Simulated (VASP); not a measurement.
# La (P6_3/mmc) in VASP: notebook

Runs on La. Level: LDA. Tasks: single point.

Everything below comes from runs of VASP 6.6.1. Logs are shortened: lines on timing, memory, paths and dates and some standing lists are left out, and cuts for length are marked.

## Step 1: The cell of the first run

The structure is hexagonal, space group P6_3/mmc (No. 194). The conventional cell has a = 3.600 Å, b = 3.600 Å, c = 11.552 Å, α = 90.00°, β = 90.00°, γ = 120.00°. La (site symmetry -3m) has 12 La at 3.56 to 3.60 Å within 4.7 Å. Within 4.7 Å of La (site symmetry -6m2) lie 12 La at 3.56 to 3.60 Å.

## Step 2: Single point, LDA

The input, INCAR:

```
SYSTEM = La
PREC     = Accurate       ! precision mode
ENCUT    = 520            ! plane-wave cutoff, eV
EDIFF    = 1E-7           ! SCF threshold, eV
ISMEAR   = 1              ! smearing method
SIGMA    = 0.6            ! smearing width, eV
LREAL    = .FALSE.        ! projectors in reciprocal space
LASPH    = .TRUE.         ! aspherical terms in the spheres
NELM     = 60             ! most SCF steps
ALGO     = Normal         ! electronic algorithm
ISIF     = 2              ! what is computed and relaxed
LWAVE    = .FALSE.        ! write WAVECAR
LCHARG   = .FALSE.        ! write CHGCAR
GGA      = CA             ! functional
NBANDS   = 30             ! bands
```

The input, KPOINTS:

```
Automatic mesh
0
G
  10 10 3
  0 0 0
```

The input, POSCAR:

```
La
1.0
    3.5996230182      0.0000000000      0.0000000000
   -1.7998115091      3.1173649778      0.0000000000
    0.0000000000      0.0000000000     11.5524372057
La
4
Direct
    0.0000000000      1.0000000000      0.0000000000
    1.0000000000      1.0000000000      0.5000000000
    0.3333333333      0.6666666667      0.7500000000
    0.6666666667      0.3333333333      0.2500000000
```

Potentials or basis: VASP PAW LDA potentials, release 64 (La).

Command:

```sh
> cat potpaw_LDA.64/La/POTCAR > POTCAR
> mpirun -np 1 vasp_std > vasp.out
```

OUTCAR:

```text
SYSTEM = La
   PREC = Accurate
   ENCUT = 520
   EDIFF = 1E-7
   ISMEAR = 1
   LREAL = .FALSE.
   LASPH = .TRUE.
   NELM = 60
   ISIF = 2
   GGA = CA

 ion  position               nearest neighbor table
   1  0.000  0.000  0.000-   3 3.56   4 3.56   3 3.56   4 3.56   4 3.56   3 3.56
   2  0.000  0.000  0.500-   3 3.56   4 3.56   3 3.56   4 3.56   4 3.56   3 3.56
   3  0.333  0.667  0.750-   1 3.56   2 3.56   1 3.56   2 3.56   1 3.56   2 3.56
   4  0.667  0.333  0.250-   1 3.56   2 3.56   1 3.56   2 3.56   1 3.56   2 3.56

  LATTYP: Found a hexagonal cell.
 ALAT       =     3.5996230182
 C/A-ratio  =     3.2093464086

  Lattice vectors:

 A1 = (   3.5996230182,   0.0000000000,   0.0000000000)
 A2 = (  -1.7998115091,   3.1173649778,   0.0000000000)
 A3 = (   0.0000000000,   0.0000000000,  11.5524372057)

Analysis of symmetry for initial positions (statically):
=====================================================================
 Subroutine PRICEL returns:
 Original cell was already a primitive cell.

 Routine SETGRP: Setting up the symmetry group for a
 hexagonal supercell.

 Subroutine GETGRP returns: Found 24 space group operations
 (whereof 12 operations were pure point group operations)
 out of a pool of 24 trial point group operations.

The static configuration has the point symmetry D_3d.
 The point group associated with its full space group is D_6h.

Analysis of symmetry for dynamics (positions and initial velocities):
=====================================================================
 Subroutine PRICEL returns:
 Original cell was already a primitive cell.

 Routine SETGRP: Setting up the symmetry group for a
 hexagonal supercell.

 Subroutine GETGRP returns: Found 24 space group operations
 (whereof 12 operations were pure point group operations)
 out of a pool of 24 trial point group operations.

The dynamic configuration has the point symmetry D_3d.
 The point group associated with its full space group is D_6h.

 Subroutine INISYM returns: Found 24 space group operations
 (whereof 12 operations are pure point group operations),
 and found     1 'primitive' translations

----------------------------------------------------------------------------------------

                                     Primitive cell

  volume of cell :     129.6338

  direct lattice vectors                    reciprocal lattice vectors
     3.599623018  0.000000000  0.000000000     0.277806869  0.160391871  0.000000000
    -1.799811509  3.117364978  0.000000000     0.000000000  0.320783741  0.000000000
     0.000000000  0.000000000 11.552437206     0.000000000  0.000000000  0.086561821

  length of vectors
     3.599623018  3.599623018 11.552437206     0.320783741  0.320783741  0.086561821

  position of ions in fractional coordinates (direct lattice)
     0.000000000  0.000000000  0.000000000
     0.000000000  0.000000000  0.500000000
     0.333333333  0.666666667  0.750000000
     0.666666667  0.333333333  0.250000000

  ion indices of the primitive-cell ions
   primitive index   ion index
                 1           1
                 2           2
                 3           3
                 4           4

----------------------------------------------------------------------------------------

 KPOINTS: Automatic mesh

Automatic generation of k-mesh.
 Grid dimensions read from file:
 generate k-points for:   10   10    3

 Generating k-lattice:

  Cartesian coordinates                     Fractional coordinates (reciprocal lattice)
     0.027780687  0.016039187  0.000000000     0.100000000  0.000000000  0.000000000
     0.000000000  0.032078374  0.000000000     0.000000000  0.100000000  0.000000000
     0.000000000  0.000000000  0.028853940     0.000000000  0.000000000  0.333333333

  Length of vectors
     0.032078374  0.032078374  0.028853940

  Shift w.r.t. Gamma in fractional coordinates (k-lattice)
     0.000000000  0.000000000  0.000000000

 Subroutine IBZKPT returns following result:
 ===========================================

 Found     28 irreducible k-points:

 Following reciprocal coordinates:
            Coordinates               Weight
  0.000000  0.000000  0.000000      1.000000
  0.100000  0.000000  0.000000      6.000000
  0.200000  0.000000  0.000000      6.000000
  0.300000  0.000000  0.000000      6.000000
  0.400000  0.000000  0.000000      6.000000
  0.500000  0.000000  0.000000      3.000000
[... 16 lines left out ...]
  0.300000  0.100000  0.333333     24.000000
  0.400000  0.100000  0.333333     24.000000
 [... further k-points ...]
   k-points           NKPTS =     28   k-points in BZ     NKDIM =     28   number of bands    NBANDS=     30
   number of dos      NEDOS =    301   number of ions     NIONS =      4
   total plane-waves  NPLWV =  70560
   dimension x,y,z NGX =    28 NGY =   28 NGZ =   90
   dimension x,y,z NGXF=    56 NGYF=   56 NGZF=  180
   ions per type =               4
   NGX,Y,Z   is equivalent  to a cutoff of  12.93, 12.93, 12.95 a.u.
   NGXF,Y,Z  is equivalent  to a cutoff of  25.86, 25.86, 25.90 a.u.
 SYSTEM =  La
   PREC   = accura    normal or accurate (medium, high low for compatibility)
   ISTART =      0    job   : 0-new  1-cont  2-samecut
   ICHARG =      2    charge: 1-file 2-atom 10-const
   ISPIN  =      1    spin polarized calculation?
   LNONCOLLINEAR =      F non collinear calculations
   LSORBIT =      F    spin-orbit coupling
   LASPH  =      T    aspherical Exc in radial PAW
   ENCUT  =  520.0 eV  38.22 Ry    6.18 a.u.   6.69  6.69 21.48*2*pi/ulx,y,z
   NELM   =     60;   NELMIN=  2; NELMDL= -5     # of ELM steps
   EDIFF  = 0.1E-06   stopping-criterion for ELM
   LREAL  =      F    real-space projection
   EDIFFG = 0.1E-05   stopping-criterion for IOM
   NSW    =      0    number of steps for IOM
   IBRION =     -1    ionic relax: 0-MD 1-quasi-New 2-CG
   NFREE  =      0    steps in history (QN), initial steepest desc. (CG)
   ISIF   =      2    stress and relaxation
   ISYM   =      2    0-nonsym 1-usesym 2-fastsym
   POTIM  = 0.5000    time-step for ionic-motion
   TEBEG  =    0.0;   TEEND  =   0.0 temperature during run
   PSTRESS=    0.0 pullay stress
   NELECT =      44.0000    total number of electrons
   NUPDOWN=      -1.0000    fix difference up-down
   EMIN   =  10.00;   EMAX   =-10.00  energy-range for DOS
   EFERMI =   0.00;   METHOD = LEGACY
   ISMEAR =     1;   SIGMA  =   0.60  broadening in eV -4-tet -1-fermi 0-gaus
   EFERMI_NEDOS =   21; number of points for ismear=-14 and -15
   IALGO  =     38    algorithm
   IMIX   =      4    mixing-type and parameters
     AMIX     =   0.40;   BMIX     =  1.00
     AMIX_MAG =   1.60;   BMIX_MAG =  1.00
  volume/ion in A,a.u.               =      32.41       218.70
  Fermi-wavevector in a.u.,A,eV,Ry     =   1.141965  2.158002 17.743154  1.304085
  Thomas-Fermi vector in A             =   2.278664
   LORBIT       =      0    0 simple, 1 ext, 2 COOP (PROOUT), +10 PAW based schemes
   GGA     = CA    functional components
   LHFCALC =     F    Hartree Fock is set to
   AEXX    =    0.0000 exact exchange contribution
   IVDW    =     0    specifies the selected vdW correction
   LEPSILON=     F    determine dielectric tensor
   LRPA    =     F    only Hartree local field effects (RPA)
 non-spin polarized calculation
 Methfessel and Paxton  Order N= 1 SIGMA  =   0.60
  energy-cutoff  :      520.00
  volume of cell :      129.63
 maximum number of plane-waves:      3523
 NGX is ok and might be reduce to    28

 number of electron      44.0000002 magnetization

 Free energy of the ion-electron system (eV)
  ---------------------------------------------------
  ext. energy  EPLUGINS =         0.00000000
  ---------------------------------------------------
  free energy    TOTEN  =       -22.32239035 eV

  energy without entropy =      -22.35126403  energy(sigma->0) =      -22.33201491

 E-fermi :   9.0487     XC(G=0): -10.3299

 val. band max:        9.0343348828   @ k =   0.1000   0.1000   0.3333
 cond. band min:       9.0865687795   @ k =   0.3000   0.2000   0.0000
 fundamental gap:      0.0522338967
 Fermi energy:         9.0486781859

 k-point     1 :       0.0000    0.0000    0.0000
  band No.  band energies     occupation
      1     -23.5855      2.00000
      2     -23.4176      2.00000
      3     -23.4052      2.00000
      4     -23.2273      2.00000
      5      -8.3129      2.00000
      6      -7.3443      2.00000
[... 22 lines left out ...]
     29      10.4194     -0.00574
     30      10.5674     -0.00201

 k-point     2 :       0.1000    0.0000    0.0000
  band No.  band energies     occupation
      1     -23.5590      2.00000
      2     -23.3978      2.00000
      3     -23.3854      2.00000
      4     -23.2151      2.00000
      5      -8.2535      2.00000
      6      -7.3655      2.00000
[... 22 lines left out ...]
     29      10.6448     -0.00110
     30      10.6620     -0.00096

 k-point     3 :       0.2000    0.0000    0.0000
  band No.  band energies     occupation
      1     -23.4866      2.00000
      2     -23.3454      2.00000
      3     -23.3329      2.00000
      4     -23.1850      2.00000
      5      -8.0866      2.00000
      6      -7.4969      2.00000
[... 22 lines left out ...]
     29      10.5927     -0.00166
     30      10.6712     -0.00089

 k-point     4 :       0.3000    0.0000    0.0000
  band No.  band energies     occupation
      1     -23.3892      2.00000
      2     -23.2794      2.00000
      3     -23.2668      2.00000
      4     -23.1532      2.00000
      5      -7.9015      2.00000
      6      -7.8177      2.00000
[... 616 lines left out ...]
     29      10.5863     -0.00174
     30      10.7482     -0.00046

 k-point    23 :       0.3000    0.1000    0.3333
  band No.  band energies     occupation
      1     -23.3164      2.00000
      2     -23.2827      2.00000
      3     -23.1879      2.00000
      4     -23.1532      2.00000
      5      -7.9713      2.00000
      6      -7.8628      2.00000
[... 22 lines left out ...]
     29      10.6117     -0.00143
     30      10.6479     -0.00107

 k-point    24 :       0.4000    0.1000    0.3333
  band No.  band energies     occupation
      1     -23.2494      2.00000
      2     -23.2281      2.00000
      3     -23.1670      2.00000
      4     -23.1453      2.00000
      5      -8.1289      2.00000
      6      -8.0773      2.00000
[... 22 lines left out ...]
     29      10.8353     -0.00021
     30      10.8767     -0.00014

 [... further k-points ...]

------------------------ aborting loop because EDIFF is reached ----------------------------------------

  FORCE on cell =-STRESS in cart. coord.  units (eV):
  Direction    XX          YY          ZZ          XY          YZ          ZX
  --------------------------------------------------------------------------------------
  -------------------------------------------------------------------------------------
  Total       -0.2029867     -0.2029867     -0.1629884      0.0000000     -0.0000000      0.0000000
  in kB       -2.5087638     -2.5087638     -2.0144151      0.0000000     -0.0000000      0.0000000
  external PRESSURE =      -2.3439809 kB  Pullay stress =       0.0000000 kB

 VOLUME and BASIS-vectors are now :
 -----------------------------------------------------------------------------
  energy-cutoff  :      520.00
  volume of cell :      129.63
      direct lattice vectors                 reciprocal lattice vectors
     3.599623018  0.000000000  0.000000000     0.277806869  0.160391871  0.000000000
    -1.799811509  3.117364978  0.000000000     0.000000000  0.320783741  0.000000000
     0.000000000  0.000000000 11.552437206     0.000000000  0.000000000  0.086561821

 POSITION                                       TOTAL-FORCE (eV/Angst)
 -----------------------------------------------------------------------------------
      0.00000      0.00000      0.00000         0.000000      0.000000     -0.000000
      0.00000      0.00000      5.77622         0.000000      0.000000     -0.000000
     -0.00000      2.07824      8.66433         0.000000     -0.000000      0.000000
      1.79981      1.03912      2.88811        -0.000000      0.000000     -0.000000
 -----------------------------------------------------------------------------------
    total drift:                               -0.000000      0.000000      0.000000

  FREE ENERGIE OF THE ION-ELECTRON SYSTEM (eV)
  ---------------------------------------------------
  free  energy   TOTEN  =       -22.3223903518 eV

  energy  without entropy=      -22.3512640291  energy(sigma->0) =      -22.33201491
```

Wall time 8.3 min (1 thread of Intel Xeon 8259CL, shared host); peak memory 0.27 GiB.

What came out:

```yaml
Free_energy: -22.3224 eV
Pressure: -0.2 GPa
Band_gap_on_the_k_mesh: zero (bands 22 and 23 overlap by 1.11 eV)
```

Levels at points of the mesh, in eV from the Fermi level:
```csv
k point,band 18,band 19,band 20,band 21,band 22,band 23,band 24,band 25,band 26,band 27
"(0.00, 0.00, 0.00)",-1.93,-1.71,-1.69,0.62,0.78,1.23,1.25,1.27,1.27,1.35
"(0.50, 0.00, 0.00)",-2.10,-1.80,-1.25,-0.82,-0.27,-0.20,0.50,1.15,1.20,1.44
```

Caveat: so wide a smearing shifts energies and pressures; spin-orbit coupling is left out, which moves the levels of the heavy elements.

(Part 1 of 2 ends here.)

The gap in the log of VASP goes by the Fermi energy; the results here count the filled bands.